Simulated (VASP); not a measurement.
The system is KCl.

```xyz
2
Lattice="0.0000 3.1419 3.1419 3.1419 0.0000 3.1419 3.1419 3.1419 0.0000" Properties=species:S:1:pos:R:3 pbc="T T T"
K     0.0000    0.0000    0.0000
Cl    3.1419    3.1419    3.1419
```

```yaml
Program: VASP 6.6.1
Task: relaxation of cell and atoms
Functional: PBE
Potentials_or_basis: VASP PAW PBE potentials, release 64 (K_sv, Cl)
Cutoff: 500 eV
k_mesh: 6 × 6 × 6
Occupations: gaussian, width 0.02 eV
Spin: no spin polarisation
```

At the start: pressure 0.9 GPa; volume 31.01 Å³/atom.

**Question.** Where does the relaxation end?

**Answer.** Over 4 steps the energy falls by 3.8 meV/atom and the volume is 32.49 Å³/atom (+4.8 %); space group Fm-3m (No. 225, to 0.1 Å) before and after.

Step by step:
```tsv
step	energy change (eV)	largest force (eV/Å)	pressure (GPa)	volume (Å³)
1	0.0000	0.0000	0.86	62.03
2	-0.0058	0.0000	0.39	63.53
3	-0.0075	0.0000	-0.04	65.13
4	-0.0075	0.0000	0.00	64.98
```

Final structure:
```yaml
crystal:
  lattice:
    - [0.00000, 3.19090, 3.19090]
    - [3.19090, 0.00000, 3.19090]
    - [3.19090, 3.19090, 0.00000]
  atoms:
    - { symbol: K, position: [0.00000, 0.00000, 0.00000] }
    - { symbol: Cl, position: [0.50000, 0.50000, 0.50000] }
```

The PBE cell relaxation behind this (2 atoms in its input) took 34 s of wall time on one MPI rank of Intel Xeon (Emerald Rapids). Launch command: `mpirun -np 1 vasp_std > vasp.out`. The host was shared, so the time is rough.
